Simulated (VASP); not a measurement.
Write the native input for VASP 6.6.1 that does the following.

| Property | Result |
| --- | --- |
| Task | single point |
| Functional | PBE |
| Potentials or basis | VASP PAW PBE potentials, release 64 (Si, C) |
| Cutoff | 600 eV |
| k mesh | 8 × 8 × 8 |
| Occupations | gaussian, width 0.1 eV |
| Spin | no spin polarisation |
| Dipole correction | no |
| Further INCAR settings | ALGO = Normal; EDIFF = 1e-06; NBANDS = 11 |

The structure of SiC lies in POSCAR:

```
SiC
1.0
    0.0000000000      2.1769966200      2.1769966200
    2.1769966200      0.0000000000      2.1769966200
    2.1769966200      2.1769966200      0.0000000000
Si C
1 1
Direct
    0.0000000000      0.0000000000      0.0000000000
    0.2500000000      0.2500000000      0.2500000000
```

One way to write it, as run:

INCAR

```
SYSTEM = SiC
  PREC = Accurate
  ENCUT = 600
  EDIFF = 1E-6
  ISMEAR = 0
  SIGMA = 0.1
  LREAL = .False.
  LASPH = .True.
  NELM = 120
  ALGO = Normal
  ISIF = 2
  LWAVE = .False.
  LCHARG = .False.
  GGA = PE
  NBANDS = 11
  GGA_COMPAT = .False.
```

KPOINTS

```
regular mesh
0
Gamma
  8 8 8
  0 0 0
```

Potentials or basis: VASP PAW PBE potentials, release 64 (Si, C).

Run with:

```sh
$ cat potpaw_PBE.64/Si/POTCAR potpaw_PBE.64/C/POTCAR > POTCAR
$ mpirun -np 1 vasp_std > vasp.out
```

It gave:

```
Pressure               : 3.7 GPa
Band gap on the k mesh : 1.35 eV (least direct gap 4.54 eV)
```

Caveat: the cell stands under pressure.

Wall time 6.6 s on 1 thread of Intel Xeon 8481C (shared host), peak memory 0.15 GiB.
